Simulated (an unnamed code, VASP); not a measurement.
## ZnSe in VASP and in the unnamed code

File POSCAR:

```
ZnSe
1.0
    0.0000000000      2.7759511149      2.7759511149
    2.7759511149      0.0000000000      2.7759511149
    2.7759511149      2.7759511149      0.0000000000
Se Zn
1 1
Direct
    0.7500000000      0.7500000000      0.7500000000
    0.0000000000      0.0000000000      0.0000000000
```

Contents of INCAR.step1:

```
PREC = Accurate
ENCUT = 520
EDIFF = 1E-5
ISMEAR = -1
SIGMA = 0.05
LREAL = F
LASPH = T
NELM = 60
ALGO = Normal
ISIF = 2
LWAVE = T
LCHARG = F
NBANDS = 16
GGA = PE
```

File INCAR.step2:

```
PREC = Accurate
ENCUT = 520
EDIFF = 1E-6
ISMEAR = -1
SIGMA = 0.05
LREAL = F
LASPH = T
NELM = 60
ALGO = Normal
ISIF = 2
LWAVE = F
LCHARG = F
METAGGA = R2SCAN
LHFCALC = T
AEXX = 0.1
LMIXTAU = T
PRECFOCK = Normal
NBANDS = 16
ISTART = 1
```

Contents of KPOINTS:

```
regular mesh
0
Gamma
  4 4 4
```

The input input.yaml:

```yaml
crystal:
  lattice:
    - [0.0, 2.7759511149, 2.7759511149]
    - [2.7759511149, 0.0, 2.7759511149]
    - [2.7759511149, 2.7759511149, 0.0]
  atoms:
    - { symbol: Se, position: [0.75, 0.75, 0.75] }
    - { symbol: Zn, position: [0.0, 0.0, 0.0] }
hamiltonian:
  xc: r2scanh
  pseudopotentials: { kind: paw }
kpoints:
  mp_grid: { grid: [4, 4, 4] }
scf:
  occupations: { method: fermi_dirac, width: 0.05 }
output:
  forces: true
  stress: true
  eigenvalues: true
  write_density: true
  write_potential: true
  elf: true
  volumetric_format: npy
```

Alike in both runs: task single point; functional r2SCANh; k mesh 4 × 4 × 4; occupations fermi-dirac, width 0.05 eV; no spin polarisation.

```csv
,VASP,unnamed code
version,VASP 6.6.1,unnamed code
potentials or method,"VASP PAW PBE potentials, release 64 (Se, Zn)",unnamed-code PAW
plane-wave cutoff (eV),520,500
valence electrons in the cell,18,28
```

|  | VASP | unnamed code | unnamed code less VASP |
| --- | --- | --- | --- |
| gap on the k mesh at the Fermi level (eV) | 2.80 | 2.77 | -0.021 |
| least direct gap on the mesh (eV) | 2.80 | 2.77 | -0.021 |
| pressure (GPa) | 4.9 | 4.9 | -0.01 |

VASP's potentials were made for PBE, not for r2SCANh. With one functional, cell and mesh, what is left measures potentials, basis and numerics. VASP's potentials hold 18 valence electrons a cell and the unnamed code's 28, so a difference there can come from the potentials and not from the codes.

The k mesh is coarse, so the values compare programs but aren't converged.

Run times:

- unnamed code: 11 s of wall time on 2 threads of an Arm Neoverse V1, started by `dft run input.yaml --threads 2 --pin off --max-ram 5632MiB --backend cpu --events-out ev --progress --plain --runs-dir out`.

Each run was timed once on a shared host, so it is rough. A time includes anything else that the run computed. The unnamed code was a development build. These times show the scale of the cost.
